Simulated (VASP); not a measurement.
# Fe (Im-3m) in VASP: single point with PBE

Aim: the single point of Fe with PBE.

Program: VASP 6.6.1. These are calculated values, not measurements. Logs are shortened: lines on timing, memory, paths and dates and some standing lists are left out, and cuts for length are marked.

**1. The cell of the first run**

The structure is cubic, space group Im-3m (No. 229). Conventional cell: a = 2.926 Å, b = 2.926 Å, c = 2.926 Å, α = 90.00°, β = 90.00°, γ = 90.00°. Within 3.3 Å of Fe (site symmetry m-3m) lie 14 Fe at 2.53 to 2.93 Å.

**2. Single point, PBE**

INCAR reads:

```
SYSTEM = Fe
  PREC = Accurate
  ENCUT = 600
  EDIFF = 1E-6
  ISMEAR = 0
  SIGMA = 0.1
  LREAL = .False.
  LASPH = .True.
  NELM = 120
  ALGO = Normal
  ISIF = 2
  LWAVE = .False.
  LCHARG = .False.
  GGA = PE
  NBANDS = 15
  ISYM = 0
  GGA_COMPAT = .False.
```

KPOINTS reads:

```
Automatic mesh
0
Gamma
  13 11 7
  0 0 0
```

POSCAR reads:

```
Fe
1.0
    1.4630000000     -1.4630000000     -1.4630000000
   -2.9260000000      0.0000000000      0.0000000000
    0.0000000000      2.9260000000     -2.9260000000
Fe
2
Direct
    0.0000000000      0.0000000000      0.0000000000
    0.0000000000      0.5000000000      0.5000000000
```

Potentials or basis: VASP PAW PBE potentials, release 64 (Fe).

Command:

```console
> cat potpaw_PBE.64/Fe/POTCAR > POTCAR
> mpirun -np 1 vasp_std > vasp.out
```

OUTCAR:

```text
SYSTEM = Fe
   PREC = Accurate
   ENCUT = 600
   EDIFF = 1E-6
   ISMEAR = 0
   LREAL = .False.
   LASPH = .True.
   NELM = 120
   ISIF = 2
   GGA = PE
   ISYM = 0

 ion  position               nearest neighbor table
   1  0.000  0.000  0.000-   2 2.53   2 2.53   2 2.53   2 2.53   2 2.93   2 2.93   2 2.93   2 2.93

   2  0.000  0.500  0.500-   1 2.53   1 2.53   1 2.53   1 2.53   1 2.93   1 2.93   1 2.93   1 2.93

IMPORTANT INFORMATION: All symmetrisations will be switched off!
NOSYMM: (Re-)initialisation of all symmetry stuff for point group C_1.

----------------------------------------------------------------------------------------

                                     Primitive cell

  volume of cell :      25.0509

  direct lattice vectors                    reciprocal lattice vectors
     1.463000000 -1.463000000 -1.463000000     0.000000000 -0.341763500 -0.341763500
    -2.926000000  0.000000000  0.000000000    -0.341763500 -0.170881750 -0.170881750
     0.000000000  2.926000000 -2.926000000     0.000000000  0.170881750 -0.170881750

  length of vectors
     2.533990331  2.926000000  4.137988884     0.483326576  0.418573093  0.241663288

  position of ions in fractional coordinates (direct lattice)
     0.000000000  0.000000000  0.000000000
     0.000000000  0.500000000  0.500000000

  ion indices of the primitive-cell ions
   primitive index   ion index
                 1           1
                 2           2

----------------------------------------------------------------------------------------

 KPOINTS: Automatic mesh

Automatic generation of k-mesh.
 Grid dimensions read from file:
 generate k-points for:   13   11    7

 Generating k-lattice:

  Cartesian coordinates                     Fractional coordinates (reciprocal lattice)
     0.000000000 -0.026289500 -0.026289500     0.076923077  0.000000000  0.000000000
    -0.031069409 -0.015534705 -0.015534705     0.000000000  0.090909091  0.000000000
     0.000000000  0.024411679 -0.024411679     0.000000000  0.000000000  0.142857143

  Length of vectors
     0.037178967  0.038052099  0.034523327

  Shift w.r.t. Gamma in fractional coordinates (k-lattice)
     0.000000000  0.000000000  0.000000000

 -----------------------------------------------------------------------------
|                                                                             |
|           W    W    AA    RRRRR   N    N  II  N    N   GGGG   !!!           |
|           W    W   A  A   R    R  NN   N  II  NN   N  G    G  !!!           |
|           W    W  A    A  R    R  N N  N  II  N N  N  G       !!!           |
|           W WW W  AAAAAA  RRRRR   N  N N  II  N  N N  G  GGG   !            |
|           WW  WW  A    A  R   R   N   NN  II  N   NN  G    G                |
[... 81 lines left out ...]
   EFERMI_NEDOS =   21; number of points for ismear=-14 and -15
   IALGO  =     38    algorithm
   IMIX   =      4    mixing-type and parameters
     AMIX     =   0.40;   BMIX     =  1.00
     AMIX_MAG =   1.60;   BMIX_MAG =  1.00
  volume/ion in A,a.u.               =      12.53        84.53
  Fermi-wavevector in a.u.,A,eV,Ry     =   1.409853  2.664236 27.044103  1.987686
  Thomas-Fermi vector in A             =   2.531867
   LORBIT       =      0    0 simple, 1 ext, 2 COOP (PROOUT), +10 PAW based schemes
   GGA     = PE    functional components
   LHFCALC =     F    Hartree Fock is set to
   AEXX    =    0.0000 exact exchange contribution
   IVDW    =     0    specifies the selected vdW correction
   LEPSILON=     F    determine dielectric tensor
   LRPA    =     F    only Hartree local field effects (RPA)
 non-spin polarized calculation
 Gauss-broadening in eV      SIGMA  =   0.10
  energy-cutoff  :      600.00
  volume of cell :       25.05
 maximum number of plane-waves:       851
   NGX = 11   NGY = 11   NGZ = 17

 number of electron      16.0000003 magnetization

 Free energy of the ion-electron system (eV)
  ---------------------------------------------------
  ext. energy  EPLUGINS =         0.00000000
  ---------------------------------------------------
  free energy    TOTEN  =       -15.06276435 eV

  energy without entropy =      -15.01815660  energy(sigma->0) =      -15.04046048

 E-fermi :   4.9160     XC(G=0): -12.6200

 val. band max:        4.9141551477   @ k =   0.0769  -0.3636   0.2857
 cond. band min:       4.9172898812   @ k =   0.0000   0.1818   0.1429
 fundamental gap:      0.0031347335
 Fermi energy:         4.9159523642

 k-point     1 :       0.0000    0.0000    0.0000
  band No.  band energies     occupation
      1      -2.9453      2.00000
      2       0.9977      2.00000
      3       2.5277      2.00000
      4       3.5243      2.00000
      5       3.5272      2.00000
      6       3.5278      2.00000
      7       4.8531      1.62583
      8       4.8865      1.32335
      9       4.8869      1.31857
     10       5.0644      0.03579
     11       5.4433      0.00000
     12       5.9507      0.00000
     13      11.8984      0.00000
     14      22.4017      0.00000
[... 401 lines left out ...]
      2       1.9955      2.00000
      3       1.9975      2.00000
      4       2.6957      2.00000
      5       2.9633      2.00000
      6       3.7169      2.00000
      7       4.8232      1.81036
      8       4.9913      0.28684
      9       5.3243      0.00000
     10       5.3417      0.00000
     11       5.9740      0.00000
     12      12.3503      0.00000
     13      12.4482      0.00000
     14      13.9243      0.00000
     15      17.1024      0.00000

 [... further k-points ...]

------------------------ aborting loop because EDIFF is reached ----------------------------------------

  FORCE on cell =-STRESS in cart. coord.  units (eV):
  Direction    XX          YY          ZZ          XY          YZ          ZX
  --------------------------------------------------------------------------------------
  -------------------------------------------------------------------------------------
  Total       -4.9475466     -4.9094565     -4.9094583     -0.0033356     -0.0084277     -0.0033349
  in kB     -316.4298956   -313.9937715   -313.9938879     -0.2133335     -0.5390129     -0.2132882
  external PRESSURE =    -314.8058517 kB  Pullay stress =       0.0000000 kB

 VOLUME and BASIS-vectors are now :
 -----------------------------------------------------------------------------
  energy-cutoff  :      600.00
  volume of cell :       25.05
      direct lattice vectors                 reciprocal lattice vectors
     1.463000000 -1.463000000 -1.463000000     0.000000000 -0.341763500 -0.341763500
    -2.926000000  0.000000000  0.000000000    -0.341763500 -0.170881750 -0.170881750
     0.000000000  2.926000000 -2.926000000     0.000000000  0.170881750 -0.170881750

 POSITION                                       TOTAL-FORCE (eV/Angst)
 -----------------------------------------------------------------------------------
      0.00000      0.00000      0.00000        -0.000000     -0.000000      0.000000
     -1.46300      1.46300     -1.46300         0.000000      0.000000     -0.000000
 -----------------------------------------------------------------------------------
    total drift:                                0.000000      0.000000      0.000000

  FREE ENERGIE OF THE ION-ELECTRON SYSTEM (eV)
  ---------------------------------------------------
  free  energy   TOTEN  =       -15.0627643499 eV

  energy  without entropy=      -15.0181566022  energy(sigma->0) =      -15.04046048
```

Wall time 2.5 min (1 thread of AMD EPYC 7R43 (Zen 3), shared host); peak memory 0.27 GiB.

Results:

```
Free energy            : -15.0628 eV
Pressure               : -31.5 GPa
Band gap on the k mesh : zero (band 8 reaches 5.64 eV, above the bottom of band 9 at 4.28 eV)
```

Caveat: the run has no spin polarisation.
